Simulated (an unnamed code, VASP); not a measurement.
## One calculation of BiP, two programs

The input INCAR:

```
SYSTEM = BiP
PREC = Accurate
ENCUT = 500
EDIFF = 1E-7
ISMEAR = -1
SIGMA = 0.05
LREAL = .FALSE.
LASPH = .TRUE.
NELM = 120
ALGO = Normal
ISIF = 3
LWAVE = .FALSE.
LCHARG = .FALSE.
GGA = CA
IBRION = 2
NSW = 60
EDIFFG = -0.005
GGA_COMPAT = .FALSE.
NELMIN = 4
```

KPOINTS

```
regular mesh
0
G
  13 13 13
  0 0 0
```

File POSCAR:

```
BiP
1.0
    0.0000000000      2.6516300699      2.6516300699
    2.6516300699      0.0000000000      2.6516300699
    2.6516300699      2.6516300699      0.0000000000
Bi P
1 1
Direct
    0.0000000000      0.0000000000      0.0000000000
    0.5000000000      0.5000000000      0.5000000000
```

Input for the unnamed code:

```yaml
crystal:
  lattice:
    - [0.0, 2.6516300699, 2.6516300699]
    - [2.6516300699, 0.0, 2.6516300699]
    - [2.6516300699, 2.6516300699, 0.0]
  atoms:
    - { symbol: Bi, position: [0.0, 0.0, 0.0] }
    - { symbol: P, position: [0.5, 0.5, 0.5] }
kpoints:
  mp_grid: { grid: [13, 13, 13] }
scf:
  occupations: { method: fermi_dirac, width: 0.05 }
hamiltonian:
  xc: lda
  pseudopotentials: { kind: paw }
output:
  forces: true
  stress: true
relax:
  f_tol: 0.005
  max_steps: 40
  cell: {}
```

Alike in both runs: task relaxation of cell and atoms; functional LDA; k mesh 13 × 13 × 13; occupations fermi-dirac, width 0.05 eV; no spin polarisation.

|  | VASP | unnamed code |
| --- | --- | --- |
| version | VASP 6.6.1 | unnamed code |
| potentials or method | VASP PAW LDA potentials, release 64 (Bi_d, P) | PAW with the unnamed code's default frozen-core files, scalar-relativistic |
| plane-wave cutoff (eV) | 500 | 420 |
| valence electrons in the cell | 20 | 20 |

The unnamed code gave:

* relaxed volume (Å³/atom): 23.56
* relaxed length of the cell vector where the two differ most in proportion (Å): 4.054

Question: Which values does VASP return?

Answer: Relaxed volume (Å³/atom): 23.60; relaxed length of the cell vector where the two differ most in proportion (Å): 4.057.

LDA's correlation is that of Perdew and Zunger in VASP and of Perdew and Wang (1992) in the unnamed code.

Spin-orbit coupling is off throughout. Noted on VASP's run: the volume moved by over 15 %.

Run times:

- unnamed code: 17 s of wall time on 1 thread of an Intel Xeon Platinum 8375C (Ice Lake), started by `dft run input.yaml --threads 1 --pin off --max-ram 3584MiB --backend cpu --events-out ev --progress --plain --runs-dir out`.

Each run was timed once on a host shared with other jobs, which can slow it. The unnamed code's time covers its whole relaxation, of 8 steps. The unnamed code was a development build.
